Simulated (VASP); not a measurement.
# Li (Im-3m) in VASP: notebook

The runs below take Li through relaxation of cell and atoms, with B3LYP, PBEsol-based screened hybrid with 25 % exact exchange.

Program: VASP 6.6.1. These are calculated values, not measurements. Logs are shortened: lines on timing, memory, paths and dates and some standing lists are left out, and cuts for length are marked.

### 1 The cell of the first run

The structure is cubic, space group Im-3m (No. 229). The conventional cell has a = 3.509 Å, b = 3.509 Å, c = 3.509 Å, α = 90.00°, β = 90.00°, γ = 90.00°. Li (site symmetry m-3m) has 14 Li at 3.04 to 3.51 Å within 4.0 Å.

### 2 Relaxation of cell and atoms, B3LYP

POSCAR reads:

```
Li
1.0
   -1.7546500000      1.7546500000      1.7546500000
    1.7546500000     -1.7546500000      1.7546500000
    1.7546500000      1.7546500000     -1.7546500000
Li
1
Direct
    0.0000000000      0.0000000000      0.0000000000
```

INCAR.step1 reads:

```
ALGO = Normal ; EDIFF = 1E-5
ENCUT = 600 ; GGA = PE
ISMEAR = -1 ; LASPH = T
LCHARG = F ; LREAL = F
LWAVE = T ; NBANDS = 8
NELM = 80 ; PREC = Accurate
SIGMA = 0.05
```

INCAR.step2 reads:

```
AEXX = 0.2 ; AGGAC = 0.81
AGGAX = 0.72 ; ALDAC = 0.19
ALGO = Normal ; EDIFF = 1E-6
EDIFFG = -0.01 ; ENCUT = 600
GGA = B3 ; IBRION = 2
ISIF = 3 ; ISMEAR = -1
ISTART = 1 ; LASPH = T
LCHARG = F ; LHFCALC = T
LREAL = F ; LWAVE = F
NELM = 80 ; NSW = 60
PREC = Accurate ; PRECFOCK = Normal
SIGMA = 0.05
```

KPOINTS reads:

```
k-points
0
Gamma
  6 6 6
```

Potentials or basis: VASP PAW PBE potentials, release 64 (Li_sv).

Run with:

```sh
> cat potpaw_PBE.64/Li_sv/POTCAR > POTCAR
> cp INCAR.step1 INCAR
> mpirun -np 1 vasp_std > vasp.out
> cp INCAR.step2 INCAR
> mpirun -np 1 vasp_std > vasp.out
```

OUTCAR:

```text
AEXX = 0.2
   EDIFF = 1E-6
   EDIFFG = -0.01
   ENCUT = 600
   GGA = B3
   IBRION = 2
   ISIF = 3
   ISMEAR = -1
   ISTART = 1
   LASPH = T
   LHFCALC = T
   LREAL = F
   NELM = 80
   NSW = 60
   PREC = Accurate
   PRECFOCK = Normal

 ion  position               nearest neighbor table
   1  0.000  0.000  0.000-

  LATTYP: Found a body centered cubic cell.
 ALAT       =     3.5093000000

  Lattice vectors:

 A1 = (  -1.7546500000,   1.7546500000,   1.7546500000)
 A2 = (   1.7546500000,  -1.7546500000,   1.7546500000)
 A3 = (   1.7546500000,   1.7546500000,  -1.7546500000)

Analysis of symmetry for initial positions (statically):
=====================================================================
 Subroutine PRICEL returns:
 Original cell was already a primitive cell.

 Routine SETGRP: Setting up the symmetry group for a
 body centered cubic supercell.

 Subroutine GETGRP returns: Found 48 space group operations
 (whereof 48 operations were pure point group operations)
 out of a pool of 48 trial point group operations.

The static configuration has the point symmetry O_h .

Analysis of symmetry for dynamics (positions and initial velocities):
=====================================================================
 Subroutine PRICEL returns:
 Original cell was already a primitive cell.

 Routine SETGRP: Setting up the symmetry group for a
 body centered cubic supercell.

 Subroutine GETGRP returns: Found 48 space group operations
 (whereof 48 operations were pure point group operations)
 out of a pool of 48 trial point group operations.

The dynamic configuration has the point symmetry O_h .

 Subroutine INISYM returns: Found 48 space group operations
 (whereof 48 operations are pure point group operations),
 and found     1 'primitive' translations

----------------------------------------------------------------------------------------

                                     Primitive cell

  volume of cell :      21.6088

  direct lattice vectors                    reciprocal lattice vectors
    -1.754650000  1.754650000  1.754650000     0.000000000  0.284957114  0.284957114
     1.754650000 -1.754650000  1.754650000     0.284957114  0.000000000  0.284957114
     1.754650000  1.754650000 -1.754650000     0.284957114  0.284957114  0.000000000

  length of vectors
     3.039142950  3.039142950  3.039142950     0.402990215  0.402990215  0.402990215

  position of ions in fractional coordinates (direct lattice)
     0.000000000  0.000000000  0.000000000

  ion indices of the primitive-cell ions
   primitive index   ion index
                 1           1

----------------------------------------------------------------------------------------

 KPOINTS: k-points

Automatic generation of k-mesh.
 Grid dimensions read from file:
 generate k-points for:    6    6    6

 Generating k-lattice:

  Cartesian coordinates                     Fractional coordinates (reciprocal lattice)
     0.000000000  0.047492852  0.047492852     0.166666667  0.000000000  0.000000000
     0.047492852  0.000000000  0.047492852     0.000000000  0.166666667  0.000000000
     0.047492852  0.047492852  0.000000000     0.000000000  0.000000000  0.166666667

  Length of vectors
     0.067165036  0.067165036  0.067165036

  Shift w.r.t. Gamma in fractional coordinates (k-lattice)
     0.000000000  0.000000000  0.000000000

 Subroutine IBZKPT returns following result:
 ===========================================

 Found     16 irreducible k-points:

 Following reciprocal coordinates:
            Coordinates               Weight
  0.000000  0.000000  0.000000      1.000000
  0.166667  0.000000  0.000000     12.000000
  0.333333  0.000000  0.000000     12.000000
  0.500000  0.000000  0.000000      6.000000
  0.166667  0.166667  0.000000     24.000000
  0.333333  0.166667  0.000000     48.000000
[... 8 lines left out ...]
  0.500000  0.500000  0.333333     12.000000
  0.500000  0.500000  0.500000      1.000000
   k-points           NKPTS =     16   k-points in BZ     NKDIM =    216   number of bands    NBANDS=      5
   number of dos      NEDOS =    301   number of ions     NIONS =      1
   total plane-waves  NPLWV =  13824
   dimension x,y,z NGX =    24 NGY =   24 NGZ =   24
   dimension x,y,z NGXF=    48 NGYF=   48 NGZF=   48
   ions per type =               1
   NGX,Y,Z   is equivalent  to a cutoff of  13.13, 13.13, 13.13 a.u.
   NGXF,Y,Z  is equivalent  to a cutoff of  26.26, 26.26, 26.26 a.u.
 SYSTEM =  unknown system
   PREC   = accura    normal or accurate (medium, high low for compatibility)
   ISTART =      1    job   : 0-new  1-cont  2-samecut
   ICHARG =      0    charge: 1-file 2-atom 10-const
   ISPIN  =      1    spin polarized calculation?
   LNONCOLLINEAR =      F non collinear calculations
   LSORBIT =      F    spin-orbit coupling
   LASPH  =      T    aspherical Exc in radial PAW
   ENCUT  =  600.0 eV  44.10 Ry    6.64 a.u.   6.07  6.07  6.07*2*pi/ulx,y,z
   NELM   =     80;   NELMIN=  2; NELMDL=  0     # of ELM steps
   EDIFF  = 0.1E-05   stopping-criterion for ELM
   LREAL  =      F    real-space projection
   EDIFFG = -.1E-01   stopping-criterion for IOM
   NSW    =     60    number of steps for IOM
   IBRION =      2    ionic relax: 0-MD 1-quasi-New 2-CG
   NFREE  =      1    steps in history (QN), initial steepest desc. (CG)
   ISIF   =      3    stress and relaxation
   ISYM   =      3    0-nonsym 1-usesym 2-fastsym
   POTIM  = 0.5000    time-step for ionic-motion
   TEBEG  =    0.0;   TEEND  =   0.0 temperature during run
   PSTRESS=    0.0 pullay stress
   NELECT =       3.0000    total number of electrons
   NUPDOWN=      -1.0000    fix difference up-down
   EMIN   =  10.00;   EMAX   =-10.00  energy-range for DOS
   EFERMI =   0.00;   METHOD = LEGACY
   ISMEAR =    -1;   SIGMA  =   0.05  broadening in eV -4-tet -1-fermi 0-gaus
   EFERMI_NEDOS =   21; number of points for ismear=-14 and -15
   IALGO  =     38    algorithm
   IMIX   =      1    mixing-type and parameters
     AMIX     =   0.40;   BMIX     =  1.00
     AMIX_MAG =   1.60;   BMIX_MAG =  1.00
  volume/ion in A,a.u.               =      21.61       145.82
  Fermi-wavevector in a.u.,A,eV,Ry     =   0.847692  1.601906  9.776898  0.718582
  Thomas-Fermi vector in A             =   1.963238
   LORBIT       =      0    0 simple, 1 ext, 2 COOP (PROOUT), +10 PAW based schemes
   GGA     = B3    functional components
   LHFCALC =     T    Hartree Fock is set to
   PRECFOCK=normal    Normal, Fast or Accurate (Low or Medium for compatibility)
   ENCUT4O =  -1.0   cutoff for four orbital integrals eV
   NKREDX  =     1    reduce k-point grid by
   NKREDY  =     1    reduce k-point grid by
   NKREDZ  =     1    reduce k-point grid by
   AEXX    =    0.2000 exact exchange contribution
   HFSCREEN=    0.0000 screening length (either q_TF or 0.3 A-1)
   HFSCREENC=   0.0000 screening length for correlation (either q_TF or 0.3 A-1)
   ENCUTFOCK=  -1.0 apply spherical cutoff to Coloumb kernel
   IVDW    =     0    specifies the selected vdW correction
   LEPSILON=     F    determine dielectric tensor
   LRPA    =     F    only Hartree local field effects (RPA)
 conjugate gradient relaxation of ions
 non-spin polarized calculation
  energy-cutoff  :      600.00
  volume of cell :       21.61
 maximum number of plane-waves:       736
  NGX = 20; NGY = 20; NGZ = 20

--------------------------------------- Ionic step        1  -------------------------------------------

 number of electron       2.9999991 magnetization

 Free energy of the ion-electron system (eV)
  ---------------------------------------------------
  ext. energy  EPLUGINS =         0.00000000
  ---------------------------------------------------
  free energy    TOTEN  =        -1.76873548 eV

  energy without entropy =       -1.75350517  energy(sigma->0) =       -1.76112033

------------------------ aborting loop because EDIFF is reached ----------------------------------------

  FORCE on cell =-STRESS in cart. coord.  units (eV):
  Direction    XX          YY          ZZ          XY          YZ          ZX
  --------------------------------------------------------------------------------------
  -------------------------------------------------------------------------------------
  Total       -0.0989854     -0.0989854     -0.0989854     -0.0000000     -0.0000000      0.0000000
  in kB       -7.3392279     -7.3392279     -7.3392279     -0.0000000     -0.0000000      0.0000000
  external PRESSURE =      -7.3392279 kB  Pullay stress =       0.0000000 kB

 VOLUME and BASIS-vectors are now :
 -----------------------------------------------------------------------------
  energy-cutoff  :      600.00
  volume of cell :       21.61
      direct lattice vectors                 reciprocal lattice vectors
    -1.754650000  1.754650000  1.754650000     0.000000000  0.284957114  0.284957114
     1.754650000 -1.754650000  1.754650000     0.284957114  0.000000000  0.284957114
     1.754650000  1.754650000 -1.754650000     0.284957114  0.284957114  0.000000000

 POSITION                                       TOTAL-FORCE (eV/Angst)
 -----------------------------------------------------------------------------------
      0.00000      0.00000      0.00000        -0.000000      0.000000     -0.000000
 -----------------------------------------------------------------------------------
    total drift:                                0.000000      0.000000      0.000000

  FREE ENERGIE OF THE ION-ELECTRON SYSTEM (eV)
  ---------------------------------------------------
  free  energy   TOTEN  =        -1.7687354835 eV

  energy  without entropy=       -1.7535051743  energy(sigma->0) =       -1.76112033
[... 50 lines left out ...]
 VOLUME and BASIS-vectors are now :
 -----------------------------------------------------------------------------
  energy-cutoff  :      600.00
  volume of cell :       20.39
      direct lattice vectors                 reciprocal lattice vectors
    -1.721133939  1.721133939  1.721133939     0.000000000  0.290506153  0.290506153
     1.721133939 -1.721133939  1.721133939     0.290506153  0.000000000  0.290506153
     1.721133939  1.721133939 -1.721133939     0.290506153  0.290506153  0.000000000

 POSITION                                       TOTAL-FORCE (eV/Angst)
 -----------------------------------------------------------------------------------
      0.00000      0.00000      0.00000        -0.000000     -0.000000     -0.000000
 -----------------------------------------------------------------------------------
    total drift:                                0.000000     -0.000000      0.000000

  FREE ENERGIE OF THE ION-ELECTRON SYSTEM (eV)
  ---------------------------------------------------
  free  energy   TOTEN  =        -1.7719563955 eV

  energy  without entropy=       -1.7567258538  energy(sigma->0) =       -1.76434112

--------------------------------------- Ionic step        4  -------------------------------------------

 number of electron       3.0000001 magnetization

 Free energy of the ion-electron system (eV)
  ---------------------------------------------------
  ext. energy  EPLUGINS =         0.00000000
  ---------------------------------------------------
  free energy    TOTEN  =        -1.77197343 eV

  energy without entropy =       -1.75674285  energy(sigma->0) =       -1.76435814

 E-fermi :   0.9369     XC(G=0):  -5.6645

 val. band max:        0.1676201385   @ k =   0.1667   0.1667   0.1667
 cond. band min:       0.9494208951   @ k =   0.3333   0.1667   0.0000
 fundamental gap:      0.7818007566
 Fermi energy:         0.9368540180

 k-point     1 :       0.0000    0.0000    0.0000
  band No.  band energies     occupation
      1     -49.5293      2.00000
      2      -3.6633      2.00000
      3      16.1969      0.00000
      4      16.1970      0.00000
      5      16.1970      0.00000

 k-point     2 :       0.1667    0.0000    0.0000
  band No.  band energies     occupation
      1     -49.5243      2.00000
      2      -3.0365      2.00000
      3      13.0395      0.00000
      4      14.4831      0.00000
      5      15.3974      0.00000

 k-point     3 :       0.3333    0.0000    0.0000
  band No.  band energies     occupation
      1     -49.5142      2.00000
      2      -1.1217      2.00000
      3       7.8543      0.00000
      4      12.6549      0.00000
      5      14.0516      0.00000

 k-point     4 :       0.5000    0.0000    0.0000
  band No.  band energies     occupation
      1     -49.5094      2.00000
      2       1.4364      0.00009
      3       4.6676      0.00000
      4      12.0065      0.00000
      5      13.5007      0.00000
[... 107 lines left out ...]
 VOLUME and BASIS-vectors are now :
 -----------------------------------------------------------------------------
  energy-cutoff  :      600.00
  volume of cell :       20.21
      direct lattice vectors                 reciprocal lattice vectors
    -1.715831313  1.715831313  1.715831313     0.000000000  0.291403937  0.291403937
     1.715831313 -1.715831313  1.715831313     0.291403937  0.000000000  0.291403937
     1.715831313  1.715831313 -1.715831313     0.291403937  0.291403937  0.000000000

 POSITION                                       TOTAL-FORCE (eV/Angst)
 -----------------------------------------------------------------------------------
      1.71583      1.71583      1.71583         0.000000      0.000000     -0.000000
 -----------------------------------------------------------------------------------
    total drift:                                0.000000     -0.000000     -0.000000

  FREE ENERGIE OF THE ION-ELECTRON SYSTEM (eV)
  ---------------------------------------------------
  free  energy   TOTEN  =        -1.7719734345 eV

  energy  without entropy=       -1.7567428512  energy(sigma->0) =       -1.76435814

 reached required accuracy - stopping structural energy minimisation
```

Wall time 3.5 min (1 thread of Intel Xeon Platinum 8375C at 2.90GHz (Ice Lake), shared host); peak memory 0.14 GiB.

Results:

| Item | Value |
| --- | --- |
| Free energy | -1.7720 eV |
| Relaxed volume | 20.21 Å³/atom |
| Relaxed cell | a = 2.972 Å, b = 2.972 Å, c = 2.972 Å, α = 109.47°, β = 109.47°, γ = 109.47° |
| Space group after relaxing (to 0.1 Å) | Im-3m (No. 229) |
| Energy gained by relaxing | 3.2 meV/atom |
| Ionic steps | 4 |
| Pressure after relaxing | 0.0 GPa |
| Band gap on the k mesh | zero (an odd number of electrons rules out a gap without spin polarisation) |

Step by step:
| step | energy change (eV) | largest force (eV/Å) | pressure (GPa) | volume (Å³) |
| --- | --- | --- | --- | --- |
| 1 | 0.0000 | 0.0000 | -0.73 | 21.61 |
| 2 | -0.0013 | 0.0000 | -0.63 | 21.30 |
| 3 | -0.0032 | 0.0000 | -0.11 | 20.39 |
| 4 | -0.0032 | 0.0000 | 0.02 | 20.21 |

Final structure:
```xyz
1
Lattice="-1.7158 1.7158 1.7158 1.7158 -1.7158 1.7158 1.7158 1.7158 -1.7158" Properties=species:S:1:pos:R:3 pbc="T T T"
Li    1.7158    1.7158    1.7158
```

Levels at points of the mesh, in eV from the Fermi level:
```
           k point  band 1  band 2  band 3  band 4  band 5
(0.00, 0.00, 0.00)  -50.47   -4.60   15.26   15.26   15.26
(0.50, 0.00, 0.00)  -50.45    0.50    3.73   11.07   12.56
(0.50, 0.50, 0.50)  -50.43    6.19    6.19    6.19    8.51
```

Caveat: the k points lie up to 0.43 Å⁻¹ apart in the final cell, too coarse for converged energies and pressures of a metal; the cutoff is under 1.25 times the usual one of these potentials, so pressure, stress and relaxed cells hold a basis-set (Pulay) error; the PAW data sets were made with another functional, which shifts forces and pressure a little.

### 3 Relaxation of cell and atoms, PBEsol-based screened hybrid with 25 % exact exchange

POSCAR is that of step 2.

INCAR.step1 reads:

```
ALGO = Normal
EDIFF = 1E-5
ENCUT = 600
GGA = PE
ISMEAR = -1
LASPH = T
LCHARG = F
LREAL = F
LWAVE = T
NBANDS = 8
NELM = 80
PREC = Accurate
SIGMA = 0.05
```

INCAR.step2 reads:

```
AEXX = 0.25
ALGO = Normal
EDIFF = 1E-6
EDIFFG = -0.01
ENCUT = 600
GGA = PS
HFSCREEN = 0.207
IBRION = 2
ISIF = 3
ISMEAR = -1
ISTART = 1
LASPH = T
LCHARG = F
LHFCALC = T
LREAL = F
LWAVE = F
NELM = 80
NSW = 60
PREC = Accurate
PRECFOCK = Normal
SIGMA = 0.05
```

KPOINTS is that of step 2.

Potentials or basis: VASP PAW PBE potentials, release 64 (Li_sv).

Run with:

```sh
> cat potpaw_PBE.64/Li_sv/POTCAR > POTCAR
> cp INCAR.step1 INCAR
> mpirun -np 1 vasp_std > vasp.out
> cp INCAR.step2 INCAR
> mpirun -np 1 vasp_std > vasp.out
```

Run time: 3 min. Hardware: 1 thread of Intel Xeon Platinum 8375C at 2.90GHz (Ice Lake), shared host; peak memory 0.23 GiB.

The run converged. Its results:

```
Free energy                           : -1.9822 eV
Relaxed volume                        : 20.66 Å³/atom
Relaxed cell                          : a = 2.994 Å, b = 2.994 Å, c = 2.994 Å, α = 109.47°, β = 109.47°, γ = 109.47°
Space group after relaxing (to 0.1 Å) : Im-3m (No. 229)
Energy gained by relaxing             : 1.7 meV/atom
Ionic steps                           : 3
Pressure after relaxing               : 0.0 GPa
Band gap on the k mesh                : zero (an odd number of electrons rules out a gap without spin polarisation)
```

Step by step:
| step | energy change (eV) | largest force (eV/Å) | pressure (GPa) | volume (Å³) |
| --- | --- | --- | --- | --- |
| 1 | 0.0000 | 0.0000 | -0.57 | 21.61 |
| 2 | -0.0007 | 0.0000 | -0.44 | 21.37 |
| 3 | -0.0017 | 0.0000 | -0.04 | 20.66 |

Final structure:
```cif
data_structure
_symmetry_space_group_name_H-M 'P 1'
_symmetry_Int_Tables_number 1
_cell_length_a 2.9939
_cell_length_b 2.9939
_cell_length_c 2.9939
_cell_angle_alpha 109.471
_cell_angle_beta 109.471
_cell_angle_gamma 109.471
_cell_volume 20.66
loop_
_atom_site_label
_atom_site_type_symbol
_atom_site_fract_x
_atom_site_fract_y
_atom_site_fract_z
_atom_site_occupancy
Li1 Li 0.00000 0.00000 0.00000 1
```

Levels at points of the mesh, in eV from the Fermi level:
| k point | band 1 | band 2 | band 3 | band 4 | band 5 |
| --- | --- | --- | --- | --- | --- |
| (0.00, 0.00, 0.00) | -49.85 | -4.37 | 15.20 | 15.20 | 15.20 |
| (0.50, 0.00, 0.00) | -49.83 | 0.32 | 3.44 | 10.93 | 12.38 |
| (0.50, 0.50, 0.50) | -49.82 | 6.00 | 6.00 | 6.00 | 8.17 |

Caveat: the k points lie up to 0.43 Å⁻¹ apart in the final cell, too coarse for converged energies and pressures of a metal; the cutoff is under 1.25 times the usual one of these potentials, so pressure, stress and relaxed cells hold a basis-set (Pulay) error; the PAW data sets were made with another functional, which shifts forces and pressure a little.

The gap in the log of VASP goes by the Fermi energy; the results here count the filled bands.